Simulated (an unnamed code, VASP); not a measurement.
**One calculation of KCl, two programs**

The input INCAR:

```
SYSTEM = KCl
PREC = Accurate ; ENCUT = 520
EDIFF = 1E-6 ; ISMEAR = 0
SIGMA = 0.01 ; LREAL = .FALSE.
LASPH = .TRUE. ; NELM = 60
ALGO = Normal ; ISIF = 2
LWAVE = .FALSE. ; LCHARG = .FALSE.
GGA = CA ; NBANDS = 24
```

File KPOINTS:

```
Automatic mesh
0
G
  6 6 4
  0 0 0
```

Contents of POSCAR:

```
KCl
1.0
    5.3436722045      0.0000000000      0.0000000000
   -2.6718361022      4.6277558786      0.0000000000
    0.0000000000      0.0000000000      6.2390532212
K Cl
2 2
Direct
    0.3333333333      0.6666666667      0.2500000000
    0.6666666667      0.3333333333      0.7500000000
    0.6666666667      0.3333333333      0.2500000000
    0.3333333333      0.6666666667      0.7500000000
```

Input for the unnamed code:

```yaml
crystal:
  lattice:
    - [5.3436722045, 0.0, 0.0]
    - [-2.6718361022, 4.6277558786, 0.0]
    - [0.0, 0.0, 6.2390532212]
  atoms:
    - { symbol: K, position: [0.3333333333, 0.6666666667, 0.25] }
    - { symbol: K, position: [0.6666666667, 0.3333333333, 0.75] }
    - { symbol: Cl, position: [0.6666666667, 0.3333333333, 0.25] }
    - { symbol: Cl, position: [0.3333333333, 0.6666666667, 0.75] }
kpoints:
  mp_grid: { grid: [6, 6, 4] }
  band_path:
    path:
      - [0.0, 0.0, 0.0]
      - [0.5, 0.0, 0.0]
      - [0.3333333333, 0.3333333333, 0.0]
      - [0.0, 0.0, 0.5]
      - [0.5, 0.0, 0.5]
      - [0.3333333333, 0.3333333333, 0.5]
    npoints: 1
hamiltonian:
  xc: lda
scf:
  occupations: { method: fixed }
  n_extra_bands: 5
output:
  forces: true
  stress: true
  eigenvalues: true
```

Alike in both runs: task single point; functional LDA; k mesh 6 × 6 × 4; no spin polarisation.

```csv
,VASP,unnamed code
version,VASP 6.6.1,unnamed code
potentials or method,"VASP PAW LDA potentials, release 64 (K_sv, Cl)","plane waves, PAW"
plane-wave cutoff (eV),520,420
occupations,"gaussian, width 0.01 eV",fixed
valence electrons in the cell,32,32
```

VASP gave:

```
gap on the k mesh at the Fermi level (eV)                     : 4.44
pressure (GPa)                                                : -1.4
traceless stress, the component that is largest in VASP (GPa) : -0.22
```

Estimate the unnamed code's values.

gap on the k mesh at the Fermi level (eV): 4.43; pressure (GPa): -1.5; traceless stress, the component that is largest in VASP (GPa): -0.22.

LDA's correlation is that of Perdew and Zunger in VASP and of Perdew and Wang (1992) in the unnamed code.
